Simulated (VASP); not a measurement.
Write the native input for VASP 6.6.1 that does the following.

- Task: single point
- Functional: r2SCAN
- Potentials or basis: VASP PAW PBE potentials, release 64 (Rb_sv, Yb, Sn_d)
- Cutoff: 520 eV
- k mesh: 4 × 4 × 4
- Occupations: fermi-dirac, width 0.1 eV
- Spin: no spin polarisation
- Dipole correction: no
- Further INCAR settings: ALGO = Normal; EDIFF = 1e-06; NBANDS = 43

Rb2YbSn2:

```xyz
5
Lattice="0.0000 5.2387 0.0000 5.2387 0.0000 0.0000 2.6194 2.6194 -5.9970" Properties=species:S:1:pos:R:3 pbc="T T T"
Rb    2.6194    5.2387   -2.9985
Rb    5.2387    2.6194   -2.9985
Yb    0.0000    0.0000    0.0000
Sn    2.6194    2.6194   -1.4992
Sn    5.2387    5.2387   -4.4977
```

One way to write it, as run:

POSCAR

```
Rb2YbSn2
1.0
    0.0000000000      5.2387320000      0.0000000000
    5.2387320000      0.0000000000      0.0000000000
    2.6193660000      2.6193660000     -5.9969750000
Rb Yb Sn
2 1 2
Direct
    0.7500000000      0.2500000000      0.5000000000
    0.2500000000      0.7500000000      0.5000000000
    0.0000000000      0.0000000000      0.0000000000
    0.3750000000      0.3750000000      0.2500000000
    0.6250000000      0.6250000000      0.7500000000
```

INCAR.step1

```
SYSTEM = Rb2YbSn2
ALGO = Normal ; EDIFF = 1E-4
ENCUT = 520 ; GGA = PE
ISMEAR = -1 ; LASPH = .True.
LCHARG = .False. ; LREAL = .False.
LWAVE = .True. ; NBANDS = 43
NELM = 60 ; PREC = Accurate
SIGMA = 0.1
```

INCAR.step2

```
SYSTEM = Rb2YbSn2
ALGO = Normal ; EDIFF = 1E-6
ENCUT = 520 ; ISIF = 2
ISMEAR = -1 ; ISTART = 1
LASPH = .True. ; LCHARG = .False.
LMIXTAU = .True. ; LREAL = .False.
LWAVE = .False. ; METAGGA = R2SCAN
NBANDS = 43 ; NELM = 60
PREC = Accurate ; SIGMA = 0.1
```

KPOINTS

```
k-points
0
Gamma
  4 4 4
  0 0 0
```

Potentials or basis: VASP PAW PBE potentials, release 64 (Rb_sv, Yb, Sn_d).

Launch:

```console
$ cat potpaw_PBE.64/Rb_sv/POTCAR potpaw_PBE.64/Yb/POTCAR potpaw_PBE.64/Sn_d/POTCAR > POTCAR
$ cp INCAR.step1 INCAR
$ mpirun -np 1 vasp_std > vasp.out
$ cp INCAR.step2 INCAR
$ mpirun -np 1 vasp_std > vasp.out
```

It gave:

```
Pressure               : 9.7 GPa
Largest force          : 3.932 eV/Å
Band gap on the k mesh : zero (band 35 reaches 4.08 eV, above the bottom of band 36 at 3.49 eV)
```

Caveat: the PAW data sets were made with another functional, which shifts forces and pressure a little; spin-orbit coupling is left out, which moves the levels of the heavy elements; without U or exact exchange the f levels are misplaced, which can close gaps and shift moments and volumes.

Wall time 24 min on 1 thread of AMD EPYC 9R14 (Zen 4), with other jobs on the host, peak memory 0.34 GiB.
